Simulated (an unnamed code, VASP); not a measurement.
One calculation of NaF, two programs

The input POSCAR:

```
NaF
1.0
    0.0000000000      2.5312613679      2.5312613679
    2.4059639302      0.0000000000      2.5312613679
    2.4059639302      2.5312613679      0.0000000000
Na F
1 1
Direct
    0.0000000000      0.0000000000      0.0000000000
    0.2500000000      0.2500000000      0.2500000000
```

Contents of INCAR.step1:

```
PREC = Accurate
ENCUT = 520
EDIFF = 1E-5
ISMEAR = 0
SIGMA = 0.01
LREAL = F
LASPH = T
NELM = 100
ALGO = Normal
ISIF = 2
LWAVE = T
LCHARG = F
NBANDS = 14
GGA = PE
```

The input INCAR.step2:

```
PREC = Accurate
ENCUT = 520
EDIFF = 1E-6
ISMEAR = 0
SIGMA = 0.01
LREAL = F
LASPH = T
NELM = 100
ALGO = Normal
ISIF = 2
LWAVE = F
LCHARG = F
GGA = PE
LHFCALC = T
HFSCREEN = 0.2079
PRECFOCK = Normal
NBANDS = 14
ISTART = 1
```

File KPOINTS:

```
regular mesh
0
Gamma
  6 6 6
```

Input for the unnamed code:

```yaml
crystal:
  lattice:
    - [0.0, 2.5312613679, 2.5312613679]
    - [2.4059639302, 0.0, 2.5312613679]
    - [2.4059639302, 2.5312613679, 0.0]
  atoms:
    - { symbol: Na, position: [0.0, 0.0, 0.0] }
    - { symbol: F, position: [0.25, 0.25, 0.25] }
kpoints:
  mp_grid: { grid: [6, 6, 6] }
  band_path:
    path:
      - [0.0, 0.0, 0.0]
      - [-0.5, -0.5, 0.0]
      - [-0.375, -0.375, 0.25]
      - [-0.375, 0.0, 0.375]
      - [0.0, 0.0, 0.5]
      - [-0.5, -0.25, 0.25]
    npoints: 1
hamiltonian:
  xc: hse06
scf:
  occupations: { method: fixed }
  n_extra_bands: 4
output:
  forces: true
  stress: true
  eigenvalues: true
```

Change from the starting cell: uniaxial_x strain -5.0%.

Alike in both runs: task single point; functional HSE06; k mesh 6 × 6 × 6; no spin polarisation.

|  | VASP | unnamed code |
| --- | --- | --- |
| version | VASP 6.6.1 | unnamed code |
| potentials or method | VASP PAW PBE potentials, release 64 (Na_pv, F) | plane waves, PAW |
| plane-wave cutoff (eV) | 520 | 420 |
| occupations | gaussian, width 0.01 eV | fixed |
| valence electrons in the cell | 14 | 16 |

```tsv
	VASP	unnamed code	unnamed code less VASP
gap on the k mesh at the Fermi level (eV)	7.80	7.83	+0.030
pressure (GPa)	3.1	2.8	-0.22
traceless stress, the component that is largest in VASP (GPa)	-0.06	-0.04	+0.025
```

VASP's potentials hold 14 valence electrons a cell and the unnamed code's 16, so a difference there can come from the potentials and not from the codes. The unnamed code's warnings: stress exchange threshold loose, stress scf threshold loose.
